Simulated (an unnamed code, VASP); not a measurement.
**CsZnI3 in VASP and in the unnamed code**

The input POSCAR:

```
CsZnI3
1.0
    5.7629927305      0.0000000000      0.0000000000
    0.0000000000      5.7629927305      0.0000000000
    0.0000000000      0.0000000000      5.7629927305
Cs Zn I
1 1 3
Direct
    0.0000000000      0.0000000000      0.0000000000
    0.5000000000      0.5000000000      0.5000000000
    0.5000000000      0.5000000000      0.0000000000
    0.5000000000      0.0000000000      0.5000000000
    0.0000000000      0.5000000000      0.5000000000
```

File INCAR.step1:

```
PREC = Accurate
ENCUT = 550
ISMEAR = -1
SIGMA = 0.02
LREAL = F
LASPH = T
NELM = 120
NBANDS = 29
GGA = PE
ALGO = Normal
EDIFF = 1E-5
LWAVE = T
LCHARG = F
GGA_COMPAT = F
```

The input INCAR.step2:

```
PREC = Accurate
ENCUT = 550
EDIFF = 1E-6
ISMEAR = -1
SIGMA = 0.02
LREAL = F
LASPH = T
NELM = 120
ALGO = Normal
ISIF = 2
LWAVE = F
LCHARG = F
METAGGA = R2SCAN
LMIXTAU = T
NBANDS = 29
ISTART = 1
GGA_COMPAT = F
```

The input KPOINTS:

```
Automatic mesh
0
Gamma
  4 4 4
```

Input for the unnamed code:

```yaml
crystal:
  lattice:
    - [5.7629927305, 0.0, 0.0]
    - [0.0, 5.7629927305, 0.0]
    - [0.0, 0.0, 5.7629927305]
  atoms:
    - { symbol: Cs, position: [0.0, 0.0, 0.0] }
    - { symbol: Zn, position: [0.5, 0.5, 0.5] }
    - { symbol: I, position: [0.5, 0.5, 0.0] }
    - { symbol: I, position: [0.5, 0.0, 0.5] }
    - { symbol: I, position: [0.0, 0.5, 0.5] }
kpoints:
  mp_grid: { grid: [4, 4, 4] }
  band_path:
    path: [[0.0, 0.0, 0.0], [0.0, 0.5, 0.0], [0.5, 0.5, 0.0], [0.5, 0.5, 0.5]]
    npoints: 1
hamiltonian:
  xc: r2scan
scf:
  occupations: { method: fermi_dirac, width: 0.02 }
  n_extra_bands: 5
output:
  forces: true
  stress: true
  eigenvalues: true
```

Alike in both runs: task single point; functional r2SCAN; k mesh 4 × 4 × 4; occupations fermi-dirac, width 0.02 eV; no spin polarisation.

|  | VASP | unnamed code |
| --- | --- | --- |
| version | VASP 6.6.1 | unnamed code |
| potentials or method | VASP PAW PBE potentials, release 64 (Cs_sv, Zn, I) | plane waves, PAW |
| plane-wave cutoff (eV) | 550 | 500 |
| valence electrons in the cell | 42 | 72 |

|  | VASP | unnamed code | unnamed code less VASP |
| --- | --- | --- | --- |
| pressure (GPa) | 0.0 | 0.0 | -0.01 |

VASP's potentials were made for PBE, not for r2SCAN. The functional is the same, so the differences come from potentials, cutoffs and numerics. VASP's potentials hold 42 valence electrons a cell and the unnamed code's 72, so a difference there can come from the potentials and not from the codes.

Spin-orbit coupling is off throughout.

Time and hardware:

|  | VASP | unnamed code |
| --- | --- | --- |
| wall time | not given | 11 s |
| run on | 1 core | 2 threads |
| processor | Intel Xeon 8481C | Arm Neoverse V1 |
| launch command | `mpirun -np 1 vasp_std > vasp.out` | `dft run input.yaml --threads 2 --pin off --max-ram 3686MiB --backend cpu --events-out ev --progress --plain --runs-dir out` |

Each run was timed once on a shared host, so it is rough. A time includes anything else that the run computed. The unnamed code was a development build. These times show the scale of the cost.
